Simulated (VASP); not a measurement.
# CdTe (Cmcm) in VASP: notebook

Runs on CdTe. Level: PBE. Tasks: single point.

All numbers are computed with VASP 6.6.1; they aren't measurements. Logs are shortened: lines on timing, memory, paths and dates and some standing lists are left out, and cuts for length are marked.

### Step 1. The cell of the first run

It takes space group Cmcm (No. 63, orthorhombic). Conventional cell: a = 6.131 Å, b = 6.189 Å, c = 5.969 Å, α = 90.00°, β = 90.00°, γ = 90.00°. Cd (site symmetry m2m) has 6 Te at 3.00 to 3.16 Å within 3.9 Å. Within 3.9 Å of Te (site symmetry m2m) lie 6 Cd at 3.00 to 3.16 Å.

### Step 2. Single point, PBE (zz strain of -2 %)

INCAR reads:

```
PREC     = Accurate       # precision mode
ENCUT    = 520            # plane-wave cutoff, eV
EDIFF    = 1E-7           # SCF threshold, eV
ISMEAR   = -1             # smearing method
SIGMA    = 0.05           # smearing width, eV
LREAL    = False          # projectors in reciprocal space
LASPH    = True           # aspherical terms in the spheres
NELM     = 80             # most SCF steps
ALGO     = Normal         # electronic algorithm
ISIF     = 2              # what is computed and relaxed
LWAVE    = False          # write WAVECAR
LCHARG   = True           # write CHGCAR
GGA      = PE             # functional
LELF     = True           # ELF
LVHAR    = True         
NBANDS   = 26             # bands
```

KPOINTS reads:

```
Automatic mesh
0
Gamma
  9 9 6
```

POSCAR reads:

```
CdTe
1.0
    3.0652910000     -3.0946090000      0.0000000000
    3.0652910000      3.0946090000      0.0000000000
    0.0000000000      0.0000000000      5.9688389600
Cd Te
2 2
Direct
    0.2770300000      0.7229700000      0.7500000000
    0.7229700000      0.2770300000      0.2500000000
    0.7661370000      0.2338630000      0.7500000000
    0.2338630000      0.7661370000      0.2500000000
```

Potentials or basis: VASP PAW PBE potentials, release 64 (Cd, Te).

On the command line:

```sh
$ cat potpaw_PBE.64/Cd/POTCAR potpaw_PBE.64/Te/POTCAR > POTCAR
$ mpirun -np 1 vasp_std > vasp.out
```

OUTCAR:

```text
PREC = Accurate
   ENCUT = 520
   EDIFF = 1E-7
   ISMEAR = -1
   LREAL = False
   LASPH = True
   NELM = 80
   ISIF = 2
   GGA = PE

 ion  position               nearest neighbor table
   1  0.277  0.723  0.750-   4 3.00   4 3.00   3 3.03   3 3.07   3 3.07   3 3.16
   2  0.723  0.277  0.250-   3 3.00   3 3.00   4 3.03   4 3.07   4 3.07   4 3.16
   3  0.766  0.234  0.750-   2 3.00   2 3.00   1 3.03   1 3.07   1 3.07   1 3.16
   4  0.234  0.766  0.250-   1 3.00   1 3.00   2 3.03   2 3.07   2 3.07   2 3.16

  LATTYP: Found a base centered orthorhombic cell.
 ALAT       =     6.1305820000
 B/A-ratio  =     1.0095645079
 C/A-ratio  =     0.9736170171

  Lattice vectors:

 A1 = (   3.0652910000,  -3.0946090000,   0.0000000000)
 A2 = (   3.0652910000,   3.0946090000,   0.0000000000)
 A3 = (   0.0000000000,   0.0000000000,   5.9688389600)

Analysis of symmetry for initial positions (statically):
=====================================================================
 Subroutine PRICEL returns:
 Original cell was already a primitive cell.

 Routine SETGRP: Setting up the symmetry group for a
 base centered orthorhombic supercell.

 Subroutine GETGRP returns: Found  8 space group operations
 (whereof  4 operations were pure point group operations)
 out of a pool of  8 trial point group operations.

The static configuration has the point symmetry C_2h.
 The point group associated with its full space group is D_2h.

Analysis of symmetry for dynamics (positions and initial velocities):
=====================================================================
 Subroutine PRICEL returns:
 Original cell was already a primitive cell.

 Routine SETGRP: Setting up the symmetry group for a
 base centered orthorhombic supercell.

 Subroutine GETGRP returns: Found  8 space group operations
 (whereof  4 operations were pure point group operations)
 out of a pool of  8 trial point group operations.

The dynamic configuration has the point symmetry C_2h.
 The point group associated with its full space group is D_2h.

 Subroutine INISYM returns: Found  8 space group operations
 (whereof  4 operations are pure point group operations),
 and found     1 'primitive' translations

----------------------------------------------------------------------------------------

                                     Primitive cell

  volume of cell :     113.2393

  direct lattice vectors                    reciprocal lattice vectors
     3.065291000 -3.094609000  0.000000000     0.163116650 -0.161571300  0.000000000
     3.065291000  3.094609000  0.000000000     0.163116650  0.161571300  0.000000000
     0.000000000  0.000000000  5.968838960     0.000000000  0.000000000  0.167536770

  length of vectors
     4.355756396  4.355756396  5.968838960     0.229591652  0.229591652  0.167536770

  position of ions in fractional coordinates (direct lattice)
     0.277030000  0.722970000  0.750000000
     0.722970000  0.277030000  0.250000000
     0.766137000  0.233863000  0.750000000
     0.233863000  0.766137000  0.250000000

  ion indices of the primitive-cell ions
   primitive index   ion index
                 1           1
                 2           2
                 3           3
                 4           4

----------------------------------------------------------------------------------------

 KPOINTS: Automatic mesh

Automatic generation of k-mesh.
 Grid dimensions read from file:
 generate k-points for:    9    9    6

 Generating k-lattice:

  Cartesian coordinates                     Fractional coordinates (reciprocal lattice)
     0.018124072 -0.017952367  0.000000000     0.111111111 -0.000000000  0.000000000
     0.018124072  0.017952367  0.000000000    -0.000000000  0.111111111  0.000000000
     0.000000000  0.000000000  0.027922795     0.000000000  0.000000000  0.166666667

  Length of vectors
     0.025510184  0.025510184  0.027922795

  Shift w.r.t. Gamma in fractional coordinates (k-lattice)
     0.000000000  0.000000000  0.000000000

 Subroutine IBZKPT returns following result:
 ===========================================

 Found    100 irreducible k-points:

 Following reciprocal coordinates:
            Coordinates               Weight
  0.000000  0.000000  0.000000      1.000000
  0.111111  0.000000  0.000000      4.000000
  0.222222 -0.000000  0.000000      4.000000
  0.333333  0.000000  0.000000      4.000000
  0.444444 -0.000000  0.000000      4.000000
  0.111111  0.111111  0.000000      2.000000
[... 16 lines left out ...]
 -0.333333  0.333333  0.000000      2.000000
  0.444444  0.444444  0.000000      2.000000
 [... further k-points ...]
   k-points           NKPTS =    100   k-points in BZ     NKDIM =    100   number of bands    NBANDS=     26
   number of dos      NEDOS =    301   number of ions     NIONS =      4
   total plane-waves  NPLWV =  49152
   dimension x,y,z NGX =    32 NGY =   32 NGZ =   48
   dimension x,y,z NGXF=    64 NGYF=   64 NGZF=   96
   ions per type =               2   2
   NGX,Y,Z   is equivalent  to a cutoff of  12.21, 12.21, 13.37 a.u.
   NGXF,Y,Z  is equivalent  to a cutoff of  24.43, 24.43, 26.74 a.u.
 SYSTEM =  unknown system
   PREC   = accura    normal or accurate (medium, high low for compatibility)
   ISTART =      0    job   : 0-new  1-cont  2-samecut
   ICHARG =      2    charge: 1-file 2-atom 10-const
   ISPIN  =      1    spin polarized calculation?
   LNONCOLLINEAR =      F non collinear calculations
   LSORBIT =      F    spin-orbit coupling
   LASPH  =      T    aspherical Exc in radial PAW
   ENCUT  =  520.0 eV  38.22 Ry    6.18 a.u.   8.10  8.10 11.10*2*pi/ulx,y,z
   NELM   =     80;   NELMIN=  2; NELMDL= -5     # of ELM steps
   EDIFF  = 0.1E-06   stopping-criterion for ELM
   LREAL  =      F    real-space projection
   EDIFFG = 0.1E-05   stopping-criterion for IOM
   NSW    =      0    number of steps for IOM
   IBRION =     -1    ionic relax: 0-MD 1-quasi-New 2-CG
   NFREE  =      0    steps in history (QN), initial steepest desc. (CG)
   ISIF   =      2    stress and relaxation
   ISYM   =      2    0-nonsym 1-usesym 2-fastsym
   POTIM  = 0.5000    time-step for ionic-motion
   TEBEG  =    0.0;   TEEND  =   0.0 temperature during run
   PSTRESS=    0.0 pullay stress
   NELECT =      36.0000    total number of electrons
   NUPDOWN=      -1.0000    fix difference up-down
   EMIN   =  10.00;   EMAX   =-10.00  energy-range for DOS
   EFERMI =   0.00;   METHOD = LEGACY
   ISMEAR =    -1;   SIGMA  =   0.05  broadening in eV -4-tet -1-fermi 0-gaus
   EFERMI_NEDOS =   21; number of points for ismear=-14 and -15
   IALGO  =     38    algorithm
   IMIX   =      4    mixing-type and parameters
     AMIX     =   0.40;   BMIX     =  1.00
     AMIX_MAG =   1.60;   BMIX_MAG =  1.00
  volume/ion in A,a.u.               =      28.31       191.04
  Fermi-wavevector in a.u.,A,eV,Ry     =   1.117317  2.111424 16.985487  1.248398
  Thomas-Fermi vector in A             =   2.253939
   LORBIT       =      0    0 simple, 1 ext, 2 COOP (PROOUT), +10 PAW based schemes
   GGA     = PE    functional components
   LHFCALC =     F    Hartree Fock is set to
   AEXX    =    0.0000 exact exchange contribution
   IVDW    =     0    specifies the selected vdW correction
   LEPSILON=     F    determine dielectric tensor
   LRPA    =     F    only Hartree local field effects (RPA)
 non-spin polarized calculation
  energy-cutoff  :      520.00
  volume of cell :      113.24
 maximum number of plane-waves:      3081
   NGX = 17   NGY = 17   NGZ = 23

 number of electron      36.0000010 magnetization

 Free energy of the ion-electron system (eV)
  ---------------------------------------------------
  ext. energy  EPLUGINS =         0.00000000
  ---------------------------------------------------
  free energy    TOTEN  =        -8.88048991 eV

  energy without entropy =       -8.86277202  energy(sigma->0) =       -8.87163096

 E-fermi :   3.9642     XC(G=0):  -9.7390

 val. band max:        3.9638017139   @ k =   0.3333   0.1111   0.5000
 cond. band min:       3.9681551142   @ k =   0.4444  -0.0000   0.5000
 fundamental gap:      0.0043534003
 Fermi energy:         3.9641737205

 k-point     1 :       0.0000    0.0000    0.0000
  band No.  band energies     occupation
      1      -7.6337      2.00000
      2      -6.7626      2.00000
      3      -4.3394      2.00000
      4      -4.3359      2.00000
      5      -4.3133      2.00000
      6      -4.3027      2.00000
[... 18 lines left out ...]
     25      11.4803      0.00000
     26      11.6150      0.00000

 k-point     2 :       0.1111    0.0000    0.0000
  band No.  band energies     occupation
      1      -7.5713      2.00000
      2      -6.7376      2.00000
      3      -4.3436      2.00000
      4      -4.3323      2.00000
      5      -4.3244      2.00000
      6      -4.3029      2.00000
[... 18 lines left out ...]
     25      11.0329      0.00000
     26      11.7597      0.00000

 k-point     3 :       0.2222   -0.0000    0.0000
  band No.  band energies     occupation
      1      -7.3951      2.00000
      2      -6.6792      2.00000
      3      -4.3696      2.00000
      4      -4.3553      2.00000
      5      -4.3195      2.00000
      6      -4.3126      2.00000
[... 18 lines left out ...]
     25      11.1886      0.00000
     26      11.2400      0.00000

 k-point     4 :       0.3333    0.0000    0.0000
  band No.  band energies     occupation
      1      -7.1422      2.00000
      2      -6.6373      2.00000
      3      -4.4033      2.00000
      4      -4.3943      2.00000
      5      -4.3417      2.00000
      6      -4.3099      2.00000
[... 18 lines left out ...]
     25      10.0489      0.00000
     26      11.5351      0.00000
[... 496 lines left out ...]
      1      -6.8611      2.00000
      2      -6.7558      2.00000
      3      -4.3532      2.00000
      4      -4.3429      2.00000
      5      -4.3193      2.00000
      6      -4.2949      2.00000
[... 18 lines left out ...]
     25      12.6650      0.00000
     26      12.8070      0.00000

 k-point    23 :      -0.3333    0.3333    0.0000
  band No.  band energies     occupation
      1      -6.9555      2.00000
      2      -6.7042      2.00000
      3      -4.3488      2.00000
      4      -4.3445      2.00000
      5      -4.3285      2.00000
      6      -4.2928      2.00000
[... 18 lines left out ...]
     25      11.8372      0.00000
     26      11.9815      0.00000

 k-point    24 :       0.4444    0.4444    0.0000
  band No.  band energies     occupation
      1      -6.8247      2.00000
      2      -6.7996      2.00000
      3      -4.3649      2.00000
      4      -4.3539      2.00000
      5      -4.2942      2.00000
      6      -4.2777      2.00000
[... 18 lines left out ...]
     25      13.2999      0.00000
     26      13.4351      0.00000

 [... further k-points ...]

------------------------ aborting loop because EDIFF is reached ----------------------------------------

  FORCE on cell =-STRESS in cart. coord.  units (eV):
  Direction    XX          YY          ZZ          XY          YZ          ZX
  --------------------------------------------------------------------------------------
  -------------------------------------------------------------------------------------
  Total        0.2692496      0.2979395      1.4235771      0.0000000      0.0000000      0.0000000
  in kB        3.8095023      4.2154239     20.1416123      0.0000000      0.0000000      0.0000000
  external PRESSURE =       9.3888461 kB  Pullay stress =       0.0000000 kB

 VOLUME and BASIS-vectors are now :
 -----------------------------------------------------------------------------
  energy-cutoff  :      520.00
  volume of cell :      113.24
      direct lattice vectors                 reciprocal lattice vectors
     3.065291000 -3.094609000  0.000000000     0.163116650 -0.161571300  0.000000000
     3.065291000  3.094609000  0.000000000     0.163116650  0.161571300  0.000000000
     0.000000000  0.000000000  5.968838960     0.000000000  0.000000000  0.167536770

 POSITION                                       TOTAL-FORCE (eV/Angst)
 -----------------------------------------------------------------------------------
      3.06529      1.38001      4.47663         0.000000      0.027744      0.000000
      3.06529     -1.38001      1.49221         0.000000     -0.027744     -0.000000
      3.06529     -1.64718      4.47663         0.000000      0.007563     -0.000000
      3.06529      1.64718      1.49221         0.000000     -0.007563      0.000000
 -----------------------------------------------------------------------------------
    total drift:                                0.000000      0.000000      0.000000

  FREE ENERGIE OF THE ION-ELECTRON SYSTEM (eV)
  ---------------------------------------------------
  free  energy   TOTEN  =        -8.8804899081 eV

  energy  without entropy=       -8.8627720218  energy(sigma->0) =       -8.87163096
```

It took 1.8 min on 1 thread of Intel Xeon 6975P-C (Granite Rapids), shared host; peak memory 0.39 GiB.

Results:

| Quantity | Value |
| --- | --- |
| Free energy | -8.8805 eV |
| Pressure | 0.9 GPa |
| Largest force | 0.028 eV/Å |
| Band gap on the k mesh | zero (bands 18 and 19 overlap by 1.16 eV) |

Forces on the atoms (eV/Å):
```
Cd   0.000  0.028  0.000
Cd   0.000 -0.028  0.000
Te   0.000  0.008  0.000
Te   0.000 -0.008  0.000
```

Caveat: the cell differs from its parent crystal (zz strain of -2 %); spin-orbit coupling is left out, which moves the levels of the heavy elements.

### Step 3. Single point, PBE (zz strain of +1 %)

INCAR reads:

```
PREC = Accurate
ENCUT = 520
EDIFF = 1E-6
ISMEAR = -1
SIGMA = 0.05
LREAL = F
LASPH = T
NELM = 80
ALGO = Normal
ISIF = 2
LWAVE = F
LCHARG = T
GGA = PE
LELF = T
LVHAR = T
NBANDS = 26
```

KPOINTS is that of step 2.

POSCAR: that of step 2 with these lines changed.

```diff
@@ -4,3 +4,3 @@
     3.0652910000      3.0946090000      0.0000000000
-    0.0000000000      0.0000000000      5.9688389600
+    0.0000000000      0.0000000000      6.1515585200
 Cd Te
```

Potentials or basis: VASP PAW PBE potentials, release 64 (Cd, Te).

On the command line:

```sh
$ cat potpaw_PBE.64/Cd/POTCAR potpaw_PBE.64/Te/POTCAR > POTCAR
$ mpirun -np 1 vasp_std > vasp.out
```

OUTCAR:

```text
PREC = Accurate
   ENCUT = 520
   EDIFF = 1E-6
   ISMEAR = -1
   LREAL = F
   LASPH = T
   NELM = 80
   ISIF = 2
   GGA = PE

 ion  position               nearest neighbor table
   1  0.277  0.723  0.750-   3 3.03   3 3.07   3 3.07   4 3.09   4 3.09   3 3.16
   2  0.723  0.277  0.250-   4 3.03   4 3.07   4 3.07   3 3.09   3 3.09   4 3.16
   3  0.766  0.234  0.750-   1 3.03   1 3.07   1 3.07   2 3.09   2 3.09   1 3.16
   4  0.234  0.766  0.250-   2 3.03   2 3.07   2 3.07   1 3.09   1 3.09   2 3.16

  LATTYP: Found a base centered orthorhombic cell.
[... 898 lines left out ...]
  --------------------------------------------------------------------------------------
  -------------------------------------------------------------------------------------
  Total       -0.3555077     -0.4265733     -0.4518651      0.0000000      0.0000000      0.0000000
  in kB       -4.8805300     -5.8561422     -6.2033569      0.0000000      0.0000000      0.0000000
  external PRESSURE =      -5.6466763 kB  Pullay stress =       0.0000000 kB

 VOLUME and BASIS-vectors are now :
 -----------------------------------------------------------------------------
  energy-cutoff  :      520.00
  volume of cell :      116.71
      direct lattice vectors                 reciprocal lattice vectors
     3.065291000 -3.094609000  0.000000000     0.163116650 -0.161571300  0.000000000
     3.065291000  3.094609000  0.000000000     0.163116650  0.161571300  0.000000000
     0.000000000  0.000000000  6.151558520     0.000000000  0.000000000  0.162560430

 POSITION                                       TOTAL-FORCE (eV/Angst)
 -----------------------------------------------------------------------------------
      3.06529      1.38001      4.61367         0.000000      0.049062      0.000000
      3.06529     -1.38001      1.53789         0.000000     -0.049062      0.000000
      3.06529     -1.64718      4.61367         0.000000      0.039172     -0.000000
      3.06529      1.64718      1.53789         0.000000     -0.039172     -0.000000
 -----------------------------------------------------------------------------------
    total drift:                                0.000000      0.000000      0.000000

  FREE ENERGIE OF THE ION-ELECTRON SYSTEM (eV)
  ---------------------------------------------------
  free  energy   TOTEN  =        -8.8937729358 eV

  energy  without entropy=       -8.8769022758  energy(sigma->0) =       -8.88533761
```

OSZICAR:

```text
N       E                     dE             d eps       ncg     rms          rms(c)
DAV:   1     0.221676277162E+03    0.22168E+03   -0.16409E+04  5200   0.123E+03
DAV:   2     0.109857166321E+01   -0.22058E+03   -0.21323E+03  5686   0.295E+02
DAV:   3    -0.930434042410E+01   -0.10403E+02   -0.10304E+02  6210   0.647E+01
DAV:   4    -0.942044685498E+01   -0.11611E+00   -0.11595E+00  6430   0.578E+00
DAV:   5    -0.942196659833E+01   -0.15197E-02   -0.15197E-02  5958   0.624E-01    0.733E+00
DAV:   6    -0.891550516289E+01    0.50646E+00   -0.98747E-01  5452   0.882E+00    0.613E+00
DAV:   7    -0.889429079164E+01    0.21214E-01   -0.24981E-01  5760   0.253E+00    0.229E+00
DAV:   8    -0.889371234999E+01    0.57844E-03   -0.17858E-02  5490   0.129E+00    0.613E-01
DAV:   9    -0.889377184597E+01   -0.59496E-04   -0.26063E-03  5924   0.404E-01    0.987E-02
DAV:  10    -0.889375427374E+01    0.17572E-04   -0.19668E-04  5610   0.136E-01    0.465E-02
DAV:  11    -0.889378152454E+01   -0.27251E-04   -0.11410E-04  5510   0.751E-02    0.511E-02
DAV:  12    -0.889377386874E+01    0.76558E-05   -0.25997E-05  5392   0.432E-02    0.198E-02
DAV:  13    -0.889377555953E+01   -0.16908E-05   -0.16291E-06  4070   0.730E-03    0.341E-02
DAV:  14    -0.889377286600E+01    0.26935E-05   -0.23292E-06  4726   0.762E-03    0.453E-03
DAV:  15    -0.889377293584E+01   -0.69844E-07   -0.21261E-07  2792   0.252E-03
   1 F= -.88937729E+01 E0= -.88853376E+01  d E =-.168707E-01
```

Wall time 85 s (1 thread of Intel Xeon 6975P-C (Granite Rapids), shared host); peak memory 0.4 GiB.

Results:

```
Free energy            : -8.8938 eV
Pressure               : -0.6 GPa
Largest force          : 0.049 eV/Å
Band gap on the k mesh : zero (bands 18 and 19 overlap by 1.16 eV)
```

Forces in eV/Å, atoms in the order of the input:
```
Cd   0.000  0.049  0.000
Cd   0.000 -0.049  0.000
Te   0.000  0.039  0.000
Te   0.000 -0.039  0.000
```

Stress tensor (GPa, compression positive):
```
-0.49  0.00  0.00
 0.00 -0.59  0.00
 0.00  0.00 -0.62
```

Levels at points of the mesh, in eV from the Fermi level:
| k point | band 15 | band 16 | band 17 | band 18 | band 19 | band 20 | band 21 | band 22 |
| --- | --- | --- | --- | --- | --- | --- | --- | --- |
| (0.00, 0.00, 0.00) | -1.93 | -1.22 | -0.45 | -0.35 | -0.35 | 0.24 | 4.33 | 6.95 |
| (0.00, 0.00, 0.50) | -1.26 | -1.26 | -1.21 | -1.21 | 1.55 | 1.55 | 5.13 | 5.13 |

Caveat: the cell differs from its parent crystal (zz strain of +1 %); spin-orbit coupling is left out, which moves the levels of the heavy elements.
